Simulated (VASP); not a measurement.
# NaH: single point with r2SCAN

NaH:

```
CELL_PARAMETERS angstrom
0.00000 2.39670 2.39670
2.39670 0.00000 2.39670
2.39670 2.39670 0.00000
ATOMIC_POSITIONS crystal
Na 0.00000 0.00000 0.00000
H 0.50000 0.50000 0.50000
```

| Quantity | Value |
| --- | --- |
| Program | VASP 6.6.1 |
| Task | single point |
| Functional | r2SCAN |
| Potentials or basis | VASP PAW PBE potentials, release 64 (Na_pv, H) |
| Cutoff | 550 eV |
| k mesh | 6 × 6 × 6 |
| Occupations | gaussian, width 0.02 eV |
| Spin | no spin polarisation |

```json
{
  "Pressure": "-0.3 GPa",
  "Band gap on the k mesh": "4.46 eV (least direct gap 5.26 eV)"
}
```

Levels at points of the mesh, in eV from the valence-band top:
```
           k point  band 2  band 3  band 4  band 5  band 6  band 7
(0.00, 0.00, 0.00)  -22.81  -22.81   -3.57   11.71   16.58   16.58
(0.50, 0.00, 0.00)  -22.82  -22.82   -0.80    4.46   11.91   14.11
(0.50, 0.50, 0.00)  -22.84  -22.84   -0.13    5.29   10.85   11.59
```

Run time: 22 s on 1 thread of AMD EPYC 7R13 Processor (Zen 3), on a shared host, peak memory 0.12 GiB.

Caveat: the PAW data sets were made with another functional, which shifts forces and pressure a little. r2SCAN opens gaps a little over a GGA but as a rule still falls short of measured ones.
